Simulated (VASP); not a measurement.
Wanted: the native input for a VASP 6.6.1 run.

- Task: single point
- Functional: PBE
- Potentials or basis: VASP PAW PBE potentials, release 64 (C)
- Cutoff: 600 eV
- k mesh: 6 × 6 × 4
- Occupations: gaussian, width 0.1 eV
- Spin: no spin polarisation
- Dipole correction: no
- Further INCAR settings: ALGO = Normal; EDIFF = 1e-06; NBANDS = 21

The structure of C lies in POSCAR:

```
C
1.0
    2.8301380503      0.0000000000      0.0000000000
    0.0000000000      2.8301380503      0.0000000000
    0.0000000000      0.0000000000      4.6072539302
C
6
Direct
    0.0000000000      0.0000000000      0.2500000000
    0.0000000000      0.0000000000      0.7500000000
    0.6803183084      0.1866418905      0.5000000000
    0.3196816916      0.8133581095      0.5000000000
    0.8133581095      0.6803183084      0.0000000000
    0.1866418905      0.3196816916      0.0000000000
```

The cell was generated, and may not be a known phase.

One way to write it, as run:

INCAR

```
ALGO = Normal ; EDIFF = 1E-6
ENCUT = 600 ; GGA = PE
GGA_COMPAT = F ; ISIF = 2
ISMEAR = 0 ; LASPH = T
LCHARG = T ; LELF = T
LREAL = F ; LVHAR = T
LWAVE = F ; NBANDS = 21
NELM = 120 ; PREC = Accurate
SIGMA = 0.1
```

KPOINTS

```
k-points
0
Gamma
  6 6 4
```

Potentials or basis: VASP PAW PBE potentials, release 64 (C).

Launch:

```console
$ cat potpaw_PBE.64/C/POTCAR > POTCAR
$ mpirun -np 1 vasp_std > vasp.out
```

Results of the run:

```json
{
 "Pressure": "0.0 GPa",
 "Largest force": "0.039 eV/Å",
 "Band gap on the k mesh": "0.90 eV"
}
```

Run time: 23 s on 1 thread of Intel Xeon 8481C, with other jobs on the host, peak memory 0.16 GiB.
